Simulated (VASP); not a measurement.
A run of VASP 6.6.1 is set up as follows.

Contents of INCAR:

```
PREC     = Accurate       # precision mode
ENCUT    = 500            # plane-wave cutoff, eV
EDIFF    = 1E-6           # SCF threshold, eV
ISMEAR   = 0              # smearing method
SIGMA    = 0.05           # smearing width, eV
LREAL    = False          # projectors in reciprocal space
LASPH    = True           # aspherical terms in the spheres
NELM     = 120            # most SCF steps
ALGO     = Normal         # electronic algorithm
ISIF     = 2              # what is computed and relaxed
LWAVE    = False          # write WAVECAR
LCHARG   = False          # write CHGCAR
GGA      = PS             # functional
NBANDS   = 26             # bands
GGA_COMPAT= False
```

KPOINTS

```
regular mesh
0
Gamma
  12 12 12
```

The input POSCAR:

```
Ga2AsP
1.0
    2.0204935375      1.1665324878      6.0702771033
   -2.0204935375      1.1665324878      6.0702771033
    0.0000000000     -2.3330649756      6.0702771033
Ga P As
2 1 1
Direct
    0.9975557000      0.9975557000      0.9975557000
    0.5024910400      0.5024910400      0.5024910400
    0.6250197800      0.6250197800      0.6250197800
    0.1249334700      0.1249334700      0.1249334700
```

Potentials or basis: VASP PAW PBE potentials, release 64 (Ga_d, P, As).

The run is started by

```bash
$ cat potpaw_PBE.64/Ga_d/POTCAR potpaw_PBE.64/P/POTCAR potpaw_PBE.64/As/POTCAR > POTCAR
$ mpirun -np 1 vasp_std > vasp.out
```

**Question.** Predict the band gap on the k mesh.

**Answer.** 0.54 eV.

**Question.** Predict the pressure.

**Answer.** 0.6 GPa.

Forces on the atoms (eV/Å):
```
Ga   0.000  0.000 -0.918
Ga   0.000  0.000 -1.002
P    0.000  0.000  0.984
As   0.000  0.000  0.936
```

Caveat: the stress differs along the axes, from -4 to 11 GPa; semilocal functionals underestimate gaps, and a narrow one can read as zero; the PAW data sets were made with another functional, which shifts forces and pressure a little. A k mesh can miss the band edges.

Timing: the PBEsol single point behind this (4 atoms in its input) took 14 min of wall time on one MPI rank of virtual AMD Turin. The host was shared with other jobs.
